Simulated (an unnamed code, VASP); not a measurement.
# Ba2Au: VASP beside the unnamed code

```
Ba Au
1.0
    -2.04173    2.04173    7.48560
     2.04173   -2.04173    7.48560
     2.04173    2.04173   -7.48560
Ba Au
2 1
Cartesian
  0.0000 0.0000 9.3577
  0.0000 0.0000 5.6135
  0.0000 0.0000 0.0000
```

Alike in both runs: functional PBE; k mesh 6 × 6 × 6; occupations gaussian, width 0.1 eV; no spin polarisation.

The unnamed code relaxed the structure, and its values are those at the end. VASP's run is a single point on that final structure, the one shown.

|  | VASP | unnamed code |
| --- | --- | --- |
| version | VASP 6.6.1 | unnamed code |
| potentials or method | VASP PAW PBE potentials, release 64 (Ba_sv, Au_sv_GW) | scalar-relativistic, plane waves, PAW |
| plane-wave cutoff (eV) | 540 | 420 |
| valence electrons in the cell | 39 | 39 |

VASP gave:

* gap on the k mesh at the Fermi level (eV): none
* pressure (GPa): 0.3
* rms of the force components (eV/Å): 0.037

Problem. Estimate the unnamed code's values.

Solution. gap on the k mesh at the Fermi level (eV): none; pressure (GPa): 0.0; rms of the force components (eV/Å): 0.002.

A gap of «none» marks a metal or a gap that the smearing closes.

The k mesh is coarse, so the values compare programs but aren't converged. Neither program's run includes spin-orbit coupling.

Run times:

|  | VASP | unnamed code |
| --- | --- | --- |
| wall time | not given | 191 s |
| run on | 1 core | 1 thread |
| processor | AMD EPYC 9R45 (Zen 5) | Arm Neoverse V2 |
| launch command | `mpirun -np 1 vasp_std > vasp.out` | `dft run input.yaml --threads 1 --pin off --max-ram 2560MiB --backend cpu --events-out ev --progress --plain --runs-dir out` |

Each run was timed once on a shared host, so it is rough. The unnamed code's time covers its whole relaxation, of 27 steps. The unnamed code was a development build. These times show the scale of the cost.
